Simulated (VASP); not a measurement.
# TiO2 (Ima2) in VASP: a series of runs

The runs below take TiO2 through single point, with PBE+U.

Everything below comes from runs of VASP 6.6.1. Logs are shortened: lines on timing, memory, paths and dates and some standing lists are left out, and cuts for length are marked.

### Step 1. The cell of the first run

The structure is orthorhombic, space group Ima2 (No. 46). The conventional cell has a = 3.818 Å, b = 9.777 Å, c = 3.818 Å, α = 90.00°, β = 90.00°, γ = 90.00°. Ti (site symmetry m) has 6 O at 1.67 to 2.25 Å within 2.3 Å. Within 2.3 Å of O (site symmetry m) lie 3 Ti at 1.67 to 2.25 Å. O (site symmetry m) has 3 Ti at 1.98 to 2.03 Å and 2 O at 2.47 Å within 2.6 Å.

### Step 2. Single point, PBE+U (all O atoms moved -0.300 Å, as atom 3 along Cartesian [0 1 0])

Input file INCAR:

```
SYSTEM = TiO2
PREC = Accurate ; ENCUT = 520
EDIFF = 1E-7 ; ISMEAR = 0
SIGMA = 0.05 ; LREAL = .False.
LASPH = .True. ; NELM = 150
ALGO = Normal ; ISIF = 2
LWAVE = .False. ; LCHARG = .False.
LMAXMIX = 4 ; LDAU = .True.
LDAUTYPE = 2 ; LDAUL = 2 -1
LDAUU = 4 0 ; LDAUJ = 0 0
LDAUPRINT = 1 ; GGA = PE
NBANDS = 33
```

Input file KPOINTS:

```
Automatic mesh
0
Gamma
  8 8 8
  0 0 0
```

Input file POSCAR:

```
TiO2
1.0
   -1.9089353641      1.9089353641      4.8883612609
    1.9089353641     -1.9089353641      4.8883612609
    1.9089353641      1.9089353641     -4.8883612609
Ti O
2 4
Direct
    0.0000000000      0.0000000000      0.0000000000
    0.7500000000      0.2500000000      0.5000000000
    0.1266987451      0.2052765759     -0.0785778308
    0.8766987451      0.4552765759      0.4214221692
    0.4661455933      0.0447234241      0.4214221692
    0.7161455933      0.7947234241     -0.0785778308
```

Potentials or basis: VASP PAW PBE potentials, release 64 (Ti_sv, O).

On the command line:

```bash
> cat potpaw_PBE.64/Ti_sv/POTCAR potpaw_PBE.64/O/POTCAR > POTCAR
> mpirun -np 1 vasp_std > vasp.out
```

OUTCAR:

```text
SYSTEM = TiO2
   PREC = Accurate
   ENCUT = 520
   EDIFF = 1E-7
   ISMEAR = 0
   LREAL = .False.
   LASPH = .True.
   NELM = 150
   ISIF = 2
   GGA = PE

 ion  position               nearest neighbor table
   1  0.000  0.000  0.000-   5 1.67   4 1.98   4 1.98   6 2.03   3 2.03   5 2.25
   2  0.750  0.250  0.500-   3 1.67   6 1.98   6 1.98   5 2.03   4 2.03   3 2.25
   3  0.127  0.205  0.921-   2 1.67   1 2.03   2 2.25
   4  0.877  0.455  0.421-   1 1.98   1 1.98   2 2.03
   5  0.466  0.045  0.421-   1 1.67   2 2.03   1 2.25
   6  0.716  0.795  0.921-   2 1.98   2 1.98   1 2.03

  LATTYP: Found a body centered tetragonal cell.
 ALAT       =     3.8178707282
 C/A-ratio  =     2.5607788262

  Lattice vectors:

 A1 = (  -1.9089353641,   1.9089353641,   4.8883612609)
 A2 = (   1.9089353641,  -1.9089353641,   4.8883612609)
 A3 = (   1.9089353641,   1.9089353641,  -4.8883612609)

Analysis of symmetry for initial positions (statically):
=====================================================================
 Subroutine PRICEL returns:
 Original cell was already a primitive cell.

 Routine SETGRP: Setting up the symmetry group for a
 body centered tetragonal supercell.

 Subroutine GETGRP returns: Found  4 space group operations
 (whereof  2 operations were pure point group operations)
 out of a pool of 16 trial point group operations.

The static configuration has the point symmetry C_1h.
 The point group associated with its full space group is C_2v.

Analysis of symmetry for dynamics (positions and initial velocities):
=====================================================================
 Subroutine PRICEL returns:
 Original cell was already a primitive cell.

 Routine SETGRP: Setting up the symmetry group for a
 body centered tetragonal supercell.

 Subroutine GETGRP returns: Found  4 space group operations
 (whereof  2 operations were pure point group operations)
 out of a pool of 16 trial point group operations.

The dynamic configuration has the point symmetry C_1h.
 The point group associated with its full space group is C_2v.

 Subroutine INISYM returns: Found  4 space group operations
 (whereof  2 operations are pure point group operations),
 and found     1 'primitive' translations

----------------------------------------------------------------------------------------

                                     Primitive cell

  volume of cell :      71.2534

  direct lattice vectors                    reciprocal lattice vectors
    -1.908935364  1.908935364  4.888361261     0.000000000  0.261926103  0.102283766
     1.908935364 -1.908935364  4.888361261     0.261926103  0.000000000  0.102283766
     1.908935364  1.908935364 -4.888361261     0.261926103  0.261926103  0.000000000

  length of vectors
     5.584276521  5.584276521  5.584276521     0.281188997  0.281188997  0.370419447

  position of ions in fractional coordinates (direct lattice)
     0.000000000  0.000000000  0.000000000
     0.750000000  0.250000000  0.500000000
     0.126698745  0.205276576  0.921422169
     0.876698745  0.455276576  0.421422169
     0.466145593  0.044723424  0.421422169
     0.716145593  0.794723424  0.921422169

  ion indices of the primitive-cell ions
   primitive index   ion index
                 1           1
                 2           2
                 3           3
                 4           4
                 5           5
                 6           6

[... 107 lines left out ...]
 Gauss-broadening in eV      SIGMA  =   0.05
  energy-cutoff  :      520.00
  volume of cell :       71.25
 maximum number of plane-waves:      1934
 NGX is ok and might be reduce to    42

atom =   1  type =  1  l = 2

 onsite density matrix

spin component  1

  0.1371  0.0000  0.0000  0.0249  0.0000
  0.0000  0.1534 -0.0269 -0.0000 -0.0561
  0.0000 -0.0269  0.2296  0.0000  0.0229
  0.0249 -0.0000  0.0000  0.0877 -0.0000
  0.0000 -0.0561  0.0229 -0.0000  0.2814

spin component  2

  0.1371  0.0000  0.0000  0.0249  0.0000
  0.0000  0.1534 -0.0269 -0.0000 -0.0561
  0.0000 -0.0269  0.2296  0.0000  0.0229
  0.0249 -0.0000  0.0000  0.0877 -0.0000
  0.0000 -0.0561  0.0229 -0.0000  0.2814

 occupancies and eigenvectors

  o =  0.0774  v = -0.3843  0.0000  0.0000  0.9232  0.0000  0.0000  0.0000  0.0000  0.0000  0.0000      0.0000  0.0000  0.0000  0.0000  0.0000  0.0000  0.0000  0.0000  0.0000  0.0000
  o =  0.0774  v =  0.0000  0.0000  0.0000  0.0000  0.0000 -0.3843  0.0000  0.0000  0.9232  0.0000      0.0000  0.0000  0.0000  0.0000  0.0000  0.0000  0.0000  0.0000  0.0000  0.0000
  o =  0.1292  v =  0.0000  0.9317  0.1774 -0.0000  0.3170  0.0000  0.0000  0.0000  0.0000  0.0000      0.0000  0.0000  0.0000  0.0000  0.0000  0.0000  0.0000  0.0000  0.0000  0.0000
  o =  0.1292  v =  0.0000  0.0000  0.0000  0.0000  0.0000  0.0000  0.9317  0.1774 -0.0000  0.3170      0.0000  0.0000  0.0000  0.0000  0.0000  0.0000  0.0000  0.0000  0.0000  0.0000
  o =  0.1475  v =  0.0000  0.0000  0.0000  0.0000  0.0000 -0.9232  0.0000 -0.0000 -0.3843  0.0000      0.0000  0.0000  0.0000  0.0000  0.0000  0.0000  0.0000  0.0000  0.0000  0.0000
  o =  0.1475  v = -0.9232  0.0000 -0.0000 -0.3843  0.0000  0.0000  0.0000  0.0000  0.0000  0.0000      0.0000  0.0000  0.0000  0.0000  0.0000  0.0000  0.0000  0.0000  0.0000  0.0000
  o =  0.2211  v =  0.0000  0.0000  0.0000  0.0000  0.0000  0.0000  0.0426 -0.9200  0.0000  0.3897      0.0000  0.0000  0.0000  0.0000  0.0000  0.0000  0.0000  0.0000  0.0000  0.0000
  o =  0.2211  v =  0.0000  0.0426 -0.9200  0.0000  0.3897  0.0000  0.0000  0.0000  0.0000  0.0000      0.0000  0.0000  0.0000  0.0000  0.0000  0.0000  0.0000  0.0000  0.0000  0.0000
  o =  0.3141  v =  0.0000  0.3608 -0.3496  0.0000 -0.8647  0.0000  0.0000  0.0000  0.0000  0.0000      0.0000  0.0000  0.0000  0.0000  0.0000  0.0000  0.0000  0.0000  0.0000  0.0000
  o =  0.3141  v =  0.0000  0.0000  0.0000  0.0000  0.0000  0.0000  0.3608 -0.3496  0.0000 -0.8647      0.0000  0.0000  0.0000  0.0000  0.0000  0.0000  0.0000  0.0000  0.0000  0.0000

atom =   2  type =  1  l = 2

 onsite density matrix

spin component  1

  0.1371 -0.0000 -0.0000 -0.0249  0.0000
 -0.0000  0.1534  0.0269 -0.0000  0.0561
 -0.0000  0.0269  0.2296  0.0000  0.0229
 -0.0249 -0.0000  0.0000  0.0877 -0.0000
  0.0000  0.0561  0.0229 -0.0000  0.2814

spin component  2

  0.1371 -0.0000 -0.0000 -0.0249  0.0000
 -0.0000  0.1534  0.0269 -0.0000  0.0561
 -0.0000  0.0269  0.2296  0.0000  0.0229
 -0.0249 -0.0000  0.0000  0.0877 -0.0000
  0.0000  0.0561  0.0229 -0.0000  0.2814

 occupancies and eigenvectors

  o =  0.0774  v =  0.3843  0.0000  0.0000  0.9232  0.0000  0.0000  0.0000  0.0000  0.0000  0.0000      0.0000  0.0000  0.0000  0.0000  0.0000  0.0000  0.0000  0.0000  0.0000  0.0000
  o =  0.0774  v =  0.0000  0.0000  0.0000  0.0000  0.0000  0.3843  0.0000  0.0000  0.9232  0.0000      0.0000  0.0000  0.0000  0.0000  0.0000  0.0000  0.0000  0.0000  0.0000  0.0000
  o =  0.1292  v =  0.0000 -0.9317  0.1774 -0.0000  0.3170  0.0000  0.0000  0.0000  0.0000  0.0000      0.0000  0.0000  0.0000  0.0000  0.0000  0.0000  0.0000  0.0000  0.0000  0.0000
  o =  0.1292  v =  0.0000  0.0000  0.0000  0.0000  0.0000  0.0000 -0.9317  0.1774 -0.0000  0.3170      0.0000  0.0000  0.0000  0.0000  0.0000  0.0000  0.0000  0.0000  0.0000  0.0000
  o =  0.1475  v =  0.0000  0.0000  0.0000  0.0000  0.0000 -0.9232  0.0000  0.0000  0.3843  0.0000      0.0000  0.0000  0.0000  0.0000  0.0000  0.0000  0.0000  0.0000  0.0000  0.0000
  o =  0.1475  v = -0.9232  0.0000  0.0000  0.3843  0.0000  0.0000  0.0000  0.0000  0.0000  0.0000      0.0000  0.0000  0.0000  0.0000  0.0000  0.0000  0.0000  0.0000  0.0000  0.0000
  o =  0.2211  v =  0.0000  0.0000  0.0000  0.0000  0.0000  0.0000  0.0426  0.9200 -0.0000 -0.3897      0.0000  0.0000  0.0000  0.0000  0.0000  0.0000  0.0000  0.0000  0.0000  0.0000
  o =  0.2211  v =  0.0000  0.0426  0.9200 -0.0000 -0.3897  0.0000  0.0000  0.0000  0.0000  0.0000      0.0000  0.0000  0.0000  0.0000  0.0000  0.0000  0.0000  0.0000  0.0000  0.0000
  o =  0.3141  v =  0.0000 -0.3608 -0.3496  0.0000 -0.8647  0.0000  0.0000  0.0000  0.0000  0.0000      0.0000  0.0000  0.0000  0.0000  0.0000  0.0000  0.0000  0.0000  0.0000  0.0000
  o =  0.3141  v =  0.0000  0.0000  0.0000  0.0000  0.0000  0.0000 -0.3608 -0.3496  0.0000 -0.8647      0.0000  0.0000  0.0000  0.0000  0.0000  0.0000  0.0000  0.0000  0.0000  0.0000

 number of electron      47.9999992 magnetization

 Free energy of the ion-electron system (eV)
  ---------------------------------------------------
  ext. energy  EPLUGINS =         0.00000000
  ---------------------------------------------------
  free energy    TOTEN  =       -47.27819682 eV

  energy without entropy =      -47.27819682  energy(sigma->0) =      -47.27819682

 E-fermi :   3.3593     XC(G=0): -10.4808

 val. band max:        3.0754150308   @ k =   0.5000   0.3750   0.0000
 cond. band min:       6.1261832845   @ k =   0.5000   0.5000   0.5000
 fundamental gap:      3.0507682537
 Fermi energy:         3.3593083886

 k-point     1 :       0.0000    0.0000    0.0000
  band No.  band energies     occupation
      1     -53.8799      2.00000
      2     -53.8331      2.00000
      3     -30.3291      2.00000
      4     -30.3140      2.00000
      5     -30.1887      2.00000
      6     -29.9901      2.00000
[... 853 lines left out ...]
     32       9.5855      0.00000
     33      10.3058      0.00000

 [... further k-points ...]

------------------------ aborting loop because EDIFF is reached ----------------------------------------

  FORCE on cell =-STRESS in cart. coord.  units (eV):
  Direction    XX          YY          ZZ          XY          YZ          ZX
  --------------------------------------------------------------------------------------
  -------------------------------------------------------------------------------------
  Total        0.6116727     16.7530057      3.2080251      0.0000000      0.0000000      0.0000000
  in kB       13.7538403    376.7017057     72.1344298      0.0000000      0.0000000      0.0000000
  external PRESSURE =     154.1966586 kB  Pullay stress =       0.0000000 kB

 VOLUME and BASIS-vectors are now :
 -----------------------------------------------------------------------------
  energy-cutoff  :      520.00
  volume of cell :       71.25
      direct lattice vectors                 reciprocal lattice vectors
    -1.908935364  1.908935364  4.888361261     0.000000000  0.261926103  0.102283766
     1.908935364 -1.908935364  4.888361261     0.261926103  0.000000000  0.102283766
     1.908935364  1.908935364 -4.888361261     0.261926103  0.261926103  0.000000000

 POSITION                                       TOTAL-FORCE (eV/Angst)
 -----------------------------------------------------------------------------------
      0.00000      0.00000      0.00000        -0.000000     -5.505234     -1.880954
     -0.00000      1.90894      2.44418        -0.000000     -5.505234      1.880954
      1.90894      1.60894     -2.88143        -0.000000      4.763368     -0.711118
      0.00000      1.60894      4.45111         0.000000      0.741866      0.279014
      0.00000      1.60894      0.43725        -0.000000      4.763368      0.711118
      1.90894      1.60894      2.88143        -0.000000      0.741866     -0.279014
 -----------------------------------------------------------------------------------
    total drift:                                0.000001     -0.000044      0.000001

  FREE ENERGIE OF THE ION-ELECTRON SYSTEM (eV)
  ---------------------------------------------------
  free  energy   TOTEN  =       -47.2781968222 eV

  energy  without entropy=      -47.2781968222  energy(sigma->0) =      -47.27819682
```

Run time: 4.4 min. Hardware: 1 thread of AMD EPYC 9R45 (Zen 5), shared host; peak memory 0.33 GiB.

Results:

| Property | Result |
| --- | --- |
| Free energy | -47.2782 eV |
| Pressure | 15.4 GPa |
| Largest force | 5.818 eV/Å |
| Band gap on the k mesh | 3.05 eV (least direct gap 3.18 eV) |

Forces on the atoms (eV/Å):
```
Ti   0.000 -5.505 -1.881
Ti   0.000 -5.505  1.881
O    0.000  4.763 -0.711
O    0.000  0.742  0.279
O    0.000  4.763  0.711
O    0.000  0.742 -0.279
```

Stress tensor (GPa, compression positive):
```
 1.38  0.00  0.00
 0.00 37.67  0.00
 0.00  0.00  7.21
```

Levels at points of the mesh, in eV from the valence-band top:
| k point | band 21 | band 22 | band 23 | band 24 | band 25 | band 26 | band 27 | band 28 |
| --- | --- | --- | --- | --- | --- | --- | --- | --- |
| (0.00, 0.00, 0.00) | -1.21 | -0.82 | -0.64 | -0.22 | 3.69 | 3.77 | 4.29 | 5.02 |
| (0.50, 0.00, 0.00) | -1.31 | -0.66 | -0.45 | -0.40 | 3.78 | 4.11 | 4.30 | 4.60 |
| (0.00, 0.50, 0.00) | -1.34 | -1.09 | -0.79 | -0.68 | 3.98 | 4.12 | 4.75 | 4.83 |
| (0.50, 0.50, 0.00) | -1.60 | -1.60 | -0.05 | -0.05 | 4.11 | 4.11 | 4.71 | 4.71 |
| (0.50, 0.50, 0.50) | -1.26 | -1.00 | -0.67 | -0.13 | 3.05 | 4.38 | 4.67 | 4.71 |

Eigenvalues of the final occupation matrices:
```
    site  spin  trace               eigenvalues
site 1 d     1   0.89  0.08 0.13 0.15 0.22 0.31
site 1 d     2   0.89  0.08 0.13 0.15 0.22 0.31
site 2 d     1   0.89  0.08 0.13 0.15 0.22 0.31
site 2 d     2   0.89  0.08 0.13 0.15 0.22 0.31
```

Caveat: the cell differs from its parent crystal (all O atoms moved -0.300 Å, as atom 3 along Cartesian [0 1 0]); the stress differs along the axes, from 1 to 38 GPa; forces of over 1 eV/Å act on the atoms, so gaps and moduli don't describe the material at rest.

(Continued in part 2 of 2.)
